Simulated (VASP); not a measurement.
# InAs (F-43m) in VASP: further runs

InAs is run at these levels: PBEsol; tasks: relaxation of cell and atoms, single point.

Everything below comes from runs of VASP 6.6.1. Logs are shortened: lines on timing, memory, paths and dates and some standing lists are left out, and cuts for length are marked.

## 1. The cell of the first run

It takes space group F-43m (No. 216, cubic). The conventional cell has a = 6.107 Å, b = 6.107 Å, c = 6.107 Å, α = 90.00°, β = 90.00°, γ = 90.00°. In (site symmetry -43m) has 4 As at 2.64 Å within 3.5 Å. As (site symmetry -43m) has 4 In at 2.64 Å within 3.5 Å.

## 2. Relaxation of cell and atoms, PBEsol

Input file INCAR:

```
SYSTEM = InAs
  ALGO = Normal
  EDIFF = 1E-7
  EDIFFG = -0.002
  ENCUT = 500
  GGA = PS
  GGA_COMPAT = .False.
  IBRION = 2
  ISIF = 3
  ISMEAR = 0
  LASPH = .True.
  LCHARG = .False.
  LREAL = .False.
  LWAVE = .False.
  NELM = 120
  NELMIN = 4
  NSW = 100
  PREC = Accurate
  SIGMA = 0.1
```

Input file KPOINTS:

```
k-points
0
Gamma
  12 12 12
  0 0 0
```

Input file POSCAR:

```
InAs
1.0
    0.0000000000      3.0535616600      3.0535616600
    3.0535616600      0.0000000000      3.0535616600
    3.0535616600      3.0535616600      0.0000000000
In As
1 1
Direct
    0.0000000000      0.0000000000      0.0000000000
    0.2500000000      0.2500000000      0.2500000000
```

Potentials or basis: VASP PAW PBE potentials, release 64 (In_d, As).

The run is started by

```bash
$ cat potpaw_PBE.64/In_d/POTCAR potpaw_PBE.64/As/POTCAR > POTCAR
$ mpirun -np 1 vasp_std > vasp.out
```

OUTCAR:

```text
SYSTEM = InAs
   EDIFF = 1E-7
   EDIFFG = -0.002
   ENCUT = 500
   GGA = PS
   IBRION = 2
   ISIF = 3
   ISMEAR = 0
   LASPH = .True.
   LREAL = .False.
   NELM = 120
   NELMIN = 4
   NSW = 100
   PREC = Accurate

 ion  position               nearest neighbor table
   1  0.000  0.000  0.000-   2 2.64   2 2.64   2 2.64   2 2.64
   2  0.250  0.250  0.250-   1 2.64   1 2.64   1 2.64   1 2.64

  LATTYP: Found a face centered cubic cell.
 ALAT       =     6.1071233200

  Lattice vectors:

 A1 = (   0.0000000000,   3.0535616600,   3.0535616600)
 A2 = (   3.0535616600,   0.0000000000,   3.0535616600)
 A3 = (   3.0535616600,   3.0535616600,   0.0000000000)

Analysis of symmetry for initial positions (statically):
=====================================================================
 Subroutine PRICEL returns:
 Original cell was already a primitive cell.

 Routine SETGRP: Setting up the symmetry group for a
 face centered cubic supercell.

 Subroutine GETGRP returns: Found 24 space group operations
 (whereof 24 operations were pure point group operations)
 out of a pool of 48 trial point group operations.

The static configuration has the point symmetry T_d .

Analysis of symmetry for dynamics (positions and initial velocities):
=====================================================================
 Subroutine PRICEL returns:
 Original cell was already a primitive cell.

 Routine SETGRP: Setting up the symmetry group for a
 face centered cubic supercell.

 Subroutine GETGRP returns: Found 24 space group operations
 (whereof 24 operations were pure point group operations)
 out of a pool of 48 trial point group operations.

The dynamic configuration has the point symmetry T_d .

 Subroutine INISYM returns: Found 24 space group operations
 (whereof 24 operations are pure point group operations),
 and found     1 'primitive' translations

----------------------------------------------------------------------------------------

                                     Primitive cell

  volume of cell :      56.9443

  direct lattice vectors                    reciprocal lattice vectors
     0.000000000  3.053561660  3.053561660    -0.163743214  0.163743214  0.163743214
     3.053561660  0.000000000  3.053561660     0.163743214 -0.163743214  0.163743214
     3.053561660  3.053561660  0.000000000     0.163743214  0.163743214 -0.163743214

  length of vectors
     4.318388313  4.318388313  4.318388313     0.283611566  0.283611566  0.283611566

  position of ions in fractional coordinates (direct lattice)
     0.000000000  0.000000000  0.000000000
     0.250000000  0.250000000  0.250000000

  ion indices of the primitive-cell ions
   primitive index   ion index
                 1           1
                 2           2

----------------------------------------------------------------------------------------

 KPOINTS: k-points

Automatic generation of k-mesh.
 Grid dimensions read from file:
 generate k-points for:   12   12   12

 Generating k-lattice:

  Cartesian coordinates                     Fractional coordinates (reciprocal lattice)
    -0.013645268  0.013645268  0.013645268     0.083333333  0.000000000  0.000000000
     0.013645268 -0.013645268  0.013645268     0.000000000  0.083333333  0.000000000
     0.013645268  0.013645268 -0.013645268     0.000000000  0.000000000  0.083333333

  Length of vectors
     0.023634297  0.023634297  0.023634297

  Shift w.r.t. Gamma in fractional coordinates (k-lattice)
     0.000000000  0.000000000  0.000000000

 Subroutine IBZKPT returns following result:
 ===========================================

 Found     72 irreducible k-points:

 Following reciprocal coordinates:
            Coordinates               Weight
  0.000000  0.000000  0.000000      1.000000
  0.083333  0.000000  0.000000      8.000000
  0.166667  0.000000  0.000000      8.000000
  0.250000  0.000000  0.000000      8.000000
  0.333333  0.000000  0.000000      8.000000
  0.416667  0.000000  0.000000      8.000000
[... 16 lines left out ...]
  0.500000  0.166667  0.000000     24.000000
 -0.416667  0.166667  0.000000     24.000000
 [... further k-points ...]
   k-points           NKPTS =     72   k-points in BZ     NKDIM =     72   number of bands    NBANDS=     13
   number of dos      NEDOS =    301   number of ions     NIONS =      2
   total plane-waves  NPLWV =  32768
   dimension x,y,z NGX =    32 NGY =   32 NGZ =   32
   dimension x,y,z NGXF=    64 NGYF=   64 NGZF=   64
   ions per type =               1   1
   NGX,Y,Z   is equivalent  to a cutoff of  12.32, 12.32, 12.32 a.u.
   NGXF,Y,Z  is equivalent  to a cutoff of  24.64, 24.64, 24.64 a.u.
 SYSTEM =  InAs
   PREC   = accura    normal or accurate (medium, high low for compatibility)
   ISTART =      0    job   : 0-new  1-cont  2-samecut
   ICHARG =      2    charge: 1-file 2-atom 10-const
   ISPIN  =      1    spin polarized calculation?
   LNONCOLLINEAR =      F non collinear calculations
   LSORBIT =      F    spin-orbit coupling
   LASPH  =      T    aspherical Exc in radial PAW
   ENCUT  =  500.0 eV  36.75 Ry    6.06 a.u.   7.87  7.87  7.87*2*pi/ulx,y,z
   NELM   =    120;   NELMIN=  4; NELMDL= -5     # of ELM steps
   EDIFF  = 0.1E-06   stopping-criterion for ELM
   LREAL  =      F    real-space projection
   EDIFFG = -.2E-02   stopping-criterion for IOM
   NSW    =    100    number of steps for IOM
   IBRION =      2    ionic relax: 0-MD 1-quasi-New 2-CG
   NFREE  =      1    steps in history (QN), initial steepest desc. (CG)
   ISIF   =      3    stress and relaxation
   ISYM   =      2    0-nonsym 1-usesym 2-fastsym
   POTIM  = 0.5000    time-step for ionic-motion
   TEBEG  =    0.0;   TEEND  =   0.0 temperature during run
   PSTRESS=    0.0 pullay stress
   NELECT =      18.0000    total number of electrons
   NUPDOWN=      -1.0000    fix difference up-down
   EMIN   =  10.00;   EMAX   =-10.00  energy-range for DOS
   EFERMI =   0.00;   METHOD = LEGACY
   ISMEAR =     0;   SIGMA  =   0.10  broadening in eV -4-tet -1-fermi 0-gaus
   EFERMI_NEDOS =   21; number of points for ismear=-14 and -15
   IALGO  =     38    algorithm
   IMIX   =      4    mixing-type and parameters
     AMIX     =   0.40;   BMIX     =  1.00
     AMIX_MAG =   1.60;   BMIX_MAG =  1.00
  volume/ion in A,a.u.               =      28.47       192.14
  Fermi-wavevector in a.u.,A,eV,Ry     =   1.115190  2.107404 16.920877  1.243649
  Thomas-Fermi vector in A             =   2.251793
   LORBIT       =      0    0 simple, 1 ext, 2 COOP (PROOUT), +10 PAW based schemes
   GGA     = PS    functional components
   LHFCALC =     F    Hartree Fock is set to
   AEXX    =    0.0000 exact exchange contribution
   IVDW    =     0    specifies the selected vdW correction
   LEPSILON=     F    determine dielectric tensor
   LRPA    =     F    only Hartree local field effects (RPA)
 conjugate gradient relaxation of ions
 non-spin polarized calculation
 Gauss-broadening in eV      SIGMA  =   0.10
  energy-cutoff  :      500.00
  volume of cell :       56.94
 maximum number of plane-waves:      1464
   NGX = 15   NGY = 15   NGZ = 15

--------------------------------------- Ionic step        1  -------------------------------------------

 number of electron      17.9999995 magnetization

 Free energy of the ion-electron system (eV)
  ---------------------------------------------------
  ext. energy  EPLUGINS =         0.00000000
  ---------------------------------------------------
  free energy    TOTEN  =        -8.49012208 eV

  energy without entropy =       -8.48996811  energy(sigma->0) =       -8.49004509

------------------------ aborting loop because EDIFF is reached ----------------------------------------

  FORCE on cell =-STRESS in cart. coord.  units (eV):
  Direction    XX          YY          ZZ          XY          YZ          ZX
  --------------------------------------------------------------------------------------
  -------------------------------------------------------------------------------------
  Total       -0.1614135     -0.1614135     -0.1614135      0.0000000      0.0000000     -0.0000000
  in kB       -4.5415098     -4.5415098     -4.5415098      0.0000000      0.0000000     -0.0000000
  external PRESSURE =      -4.5415098 kB  Pullay stress =       0.0000000 kB
[... 57 lines left out ...]
  energy  without entropy=       -8.4905285186  energy(sigma->0) =       -8.49060488

--------------------------------------- Ionic step        3  -------------------------------------------

 number of electron      17.9999992 magnetization

 Free energy of the ion-electron system (eV)
  ---------------------------------------------------
  ext. energy  EPLUGINS =         0.00000000
  ---------------------------------------------------
  free energy    TOTEN  =        -8.49079433 eV

  energy without entropy =       -8.49064124  energy(sigma->0) =       -8.49071779

 E-fermi :   4.2194     XC(G=0):  -9.1913

 val. band max:        4.1588377224   @ k =   0.0000   0.0000   0.0000
 cond. band min:       4.8694026915   @ k =   0.0833   0.0000   0.0000
 fundamental gap:      0.7105649691
 Fermi energy:         4.2193966064

 k-point     1 :       0.0000    0.0000    0.0000
  band No.  band energies     occupation
      1     -10.1300      2.00000
      2     -10.1300      2.00000
      3     -10.1300      2.00000
      4     -10.0108      2.00000
      5     -10.0108      2.00000
      6      -7.5946      2.00000
      7       3.7686      2.00000
      8       4.1588      1.60824
      9       4.1588      1.60824
     10       4.1588      1.60824
     11       8.0060      0.00000
     12       8.0060      0.00000
     13       8.0060      0.00000
[... 353 lines left out ...]
 k-point    24 :      -0.4167    0.1667    0.0000
  band No.  band energies     occupation
      1     -10.2560      2.00000
      2     -10.0943      2.00000
      3     -10.0888      2.00000
      4     -10.0101      2.00000
      5     -10.0050      2.00000
      6      -6.0304      2.00000
      7      -1.4208      2.00000
      8       1.7943      2.00000
      9       2.9204      2.00000
     10       6.2656      0.00000
     11       8.4153      0.00000
     12       9.4889      0.00000
     13      10.9576      0.00000

 [... further k-points ...]

------------------------ aborting loop because EDIFF is reached ----------------------------------------

  FORCE on cell =-STRESS in cart. coord.  units (eV):
  Direction    XX          YY          ZZ          XY          YZ          ZX
  --------------------------------------------------------------------------------------
  -------------------------------------------------------------------------------------
  Total       -0.0006147     -0.0006147     -0.0006147     -0.0000000      0.0000000     -0.0000000
  in kB       -0.0174404     -0.0174404     -0.0174404     -0.0000000      0.0000000     -0.0000000
  external PRESSURE =      -0.0174404 kB  Pullay stress =       0.0000000 kB
[... 17 lines left out ...]
  FREE ENERGIE OF THE ION-ELECTRON SYSTEM (eV)
  ---------------------------------------------------
  free  energy   TOTEN  =        -8.4907943324 eV

  energy  without entropy=       -8.4906412411  energy(sigma->0) =       -8.49071779

 reached required accuracy - stopping structural energy minimisation
```

It took 62 s on 1 thread of Intel Xeon (Emerald Rapids), shared host; peak memory 0.22 GiB.

What came out:

* Free energy: -8.4908 eV
* Relaxed volume: 28.24 Å³/atom
* Relaxed cell: a = 4.306 Å, b = 4.306 Å, c = 4.306 Å, α = 60.00°, β = 60.00°, γ = 60.00°
* Space group after relaxing (to 0.1 Å): F-43m (No. 216)
* Energy gained by relaxing: 0.3 meV/atom
* Ionic steps: 3
* Pressure after relaxing: 0.0 GPa
* Band gap on the k mesh: zero (filled and empty bands touch)

The path:
| step | energy change (eV) | largest force (eV/Å) | pressure (GPa) | volume (Å³) |
| --- | --- | --- | --- | --- |
| 1 | 0.0000 | 0.0000 | -0.45 | 56.94 |
| 2 | -0.0006 | 0.0000 | 0.20 | 56.28 |
| 3 | -0.0007 | 0.0000 | 0.00 | 56.47 |

Final structure:
```yaml
crystal:
  lattice:
    - [0.00000, 3.04513, 3.04513]
    - [3.04513, 0.00000, 3.04513]
    - [3.04513, 3.04513, 0.00000]
  atoms:
    - { symbol: In, position: [0.00000, 0.00000, 0.00000] }
    - { symbol: As, position: [0.25000, 0.25000, 0.25000] }
```

Levels at points of the mesh, in eV from the Fermi level:
| k point | band 6 | band 7 | band 8 | band 9 | band 10 | band 11 | band 12 | band 13 |
| --- | --- | --- | --- | --- | --- | --- | --- | --- |
| (0.00, 0.00, 0.00) | -11.81 | -0.45 | -0.06 | -0.06 | -0.06 | 3.79 | 3.79 | 3.79 |
| (0.50, 0.00, 0.00) | -10.39 | -5.77 | -1.03 | -1.03 | 0.77 | 4.55 | 4.55 | 6.63 |
| (0.50, 0.50, 0.00) | -9.87 | -5.85 | -2.33 | -2.33 | 1.42 | 1.92 | 8.88 | 9.01 |

Caveat: semilocal functionals underestimate gaps, and a narrow one can read as zero; the PAW data sets were made with another functional, which shifts forces and pressure a little; spin-orbit coupling is left out, which moves the levels of the heavy elements.

## 3. Single point, PBEsol

Input file INCAR:

```
  ALGO = Normal
  EDIFF = 1E-6
  ENCUT = 500
  GGA = PS
  GGA_COMPAT = False
  ISIF = 2
  ISMEAR = 0
  LASPH = True
  LCHARG = False
  LREAL = False
  LWAVE = False
  NBANDS = 16
  NELM = 120
  PREC = Accurate
  SIGMA = 0.1
```

Input file KPOINTS:

```
k-points
0
Gamma
  6 6 6
```

POSCAR is that of step 2.

Potentials or basis: VASP PAW PBE potentials, release 64 (In_d, As).

The run is started by

```bash
$ cat potpaw_PBE.64/In_d/POTCAR potpaw_PBE.64/As/POTCAR > POTCAR
$ mpirun -np 1 vasp_std > vasp.out
```

OUTCAR:

```text
EDIFF = 1E-6
   ENCUT = 500
   GGA = PS
   ISIF = 2
   ISMEAR = 0
   LASPH = True
   LREAL = False
   NELM = 120
   PREC = Accurate

 ion  position               nearest neighbor table
   1  0.000  0.000  0.000-   2 2.64   2 2.64   2 2.64   2 2.64
   2  0.250  0.250  0.250-   1 2.64   1 2.64   1 2.64   1 2.64

  LATTYP: Found a face centered cubic cell.
 ALAT       =     6.1071233200

  Lattice vectors:

 A1 = (   0.0000000000,   3.0535616600,   3.0535616600)
[... 479 lines left out ...]
------------------------ aborting loop because EDIFF is reached ----------------------------------------

  FORCE on cell =-STRESS in cart. coord.  units (eV):
  Direction    XX          YY          ZZ          XY          YZ          ZX
  --------------------------------------------------------------------------------------
  -------------------------------------------------------------------------------------
  Total       -0.1361239     -0.1361239     -0.1361239      0.0000000      0.0000000     -0.0000000
  in kB       -3.8299647     -3.8299647     -3.8299647      0.0000000      0.0000000     -0.0000000
  external PRESSURE =      -3.8299647 kB  Pullay stress =       0.0000000 kB

 VOLUME and BASIS-vectors are now :
 -----------------------------------------------------------------------------
  energy-cutoff  :      500.00
  volume of cell :       56.94
      direct lattice vectors                 reciprocal lattice vectors
     0.000000000  3.053561660  3.053561660    -0.163743214  0.163743214  0.163743214
     3.053561660  0.000000000  3.053561660     0.163743214 -0.163743214  0.163743214
     3.053561660  3.053561660  0.000000000     0.163743214  0.163743214 -0.163743214

 POSITION                                       TOTAL-FORCE (eV/Angst)
 -----------------------------------------------------------------------------------
      0.00000      0.00000      0.00000        -0.000000     -0.000000      0.000000
      1.52678      1.52678      1.52678         0.000000      0.000000     -0.000000
 -----------------------------------------------------------------------------------
    total drift:                               -0.000000     -0.000000      0.000000

  FREE ENERGIE OF THE ION-ELECTRON SYSTEM (eV)
  ---------------------------------------------------
  free  energy   TOTEN  =        -8.4712643740 eV

  energy  without entropy=       -8.4705501390  energy(sigma->0) =       -8.47090726
```

OSZICAR:

```text
N       E                     dE             d eps       ncg     rms          rms(c)
DAV:   1     0.111159404585E+03    0.11116E+03   -0.81204E+03   512   0.115E+03
DAV:   2    -0.104451694589E+01   -0.11220E+03   -0.10767E+03   536   0.283E+02
DAV:   3    -0.856560317812E+01   -0.75211E+01   -0.74898E+01   680   0.741E+01
DAV:   4    -0.875430784076E+01   -0.18870E+00   -0.18865E+00   624   0.132E+01
DAV:   5    -0.876309963502E+01   -0.87918E-02   -0.87917E-02   784   0.251E+00    0.425E+00
DAV:   6    -0.850293037829E+01    0.26017E+00   -0.37967E-01   816   0.110E+01    0.233E+00
DAV:   7    -0.847234308416E+01    0.30587E-01   -0.10179E-01   728   0.311E+00    0.671E-01
DAV:   8    -0.847090467239E+01    0.14384E-02   -0.12495E-02   632   0.124E+00    0.185E-01
DAV:   9    -0.847117460707E+01   -0.26993E-03   -0.86274E-04   600   0.257E-01    0.103E-01
DAV:  10    -0.847124511625E+01   -0.70509E-04   -0.11699E-04   736   0.150E-01    0.606E-02
DAV:  11    -0.847126449035E+01   -0.19374E-04   -0.47690E-05   592   0.921E-02    0.390E-02
DAV:  12    -0.847126437397E+01    0.11637E-06   -0.40530E-06   632   0.199E-02
   1 F= -.84712644E+01 E0= -.84709073E+01  d E =-.714235E-03
```

stdout:

```text
POSCAR found type information on POSCAR InAs
 POSCAR found :  2 types and       2 ions
 scaLAPACK will be used
 -----------------------------------------------------------------------------
|                                                                             |
|                                                                             |
|     You enforced a specific xc type in the INCAR file but a different       |
|     I HOPE YOU KNOW WHAT YOU ARE DOING!                                     |
|                                                                             |
 -----------------------------------------------------------------------------

 LDA part: xc-table for (Slater+PW92), standard interpolation
 POSCAR, INCAR and KPOINTS ok, starting setup
 FFT: planning ... GRIDC
 FFT: planning ... GRID_SOFT
 FFT: planning ... GRID
 WAVECAR not read
 entering main loop
```

Run time: 6.8 s. Hardware: 1 thread of Intel Xeon 8481C, shared host; peak memory 0.18 GiB.

Results:

| Item | Value |
| --- | --- |
| Free energy | -8.4713 eV |
| Pressure | -0.4 GPa |
| Band gap on the k mesh | zero (filled and empty bands touch) |

Levels at points of the mesh, in eV from the Fermi level:
```
           k point  band 6  band 7  band 8  band 9  band 10  band 11  band 12  band 13
(0.00, 0.00, 0.00)  -11.73   -0.47   -0.03   -0.03    -0.03     3.81     3.81     3.81
(0.50, 0.00, 0.00)  -10.34   -5.70   -0.99   -0.99     0.78     4.57     4.57     6.64
(0.50, 0.50, 0.00)   -9.82   -5.79   -2.28   -2.28     1.45     1.94     8.86     8.98
```

Caveat: semilocal functionals underestimate gaps, and a narrow one can read as zero; the PAW data sets were made with another functional, which shifts forces and pressure a little; spin-orbit coupling is left out, which moves the levels of the heavy elements.

[end of part 1 of 2]

The gap in the log of VASP goes by the Fermi energy; the results here count the filled bands.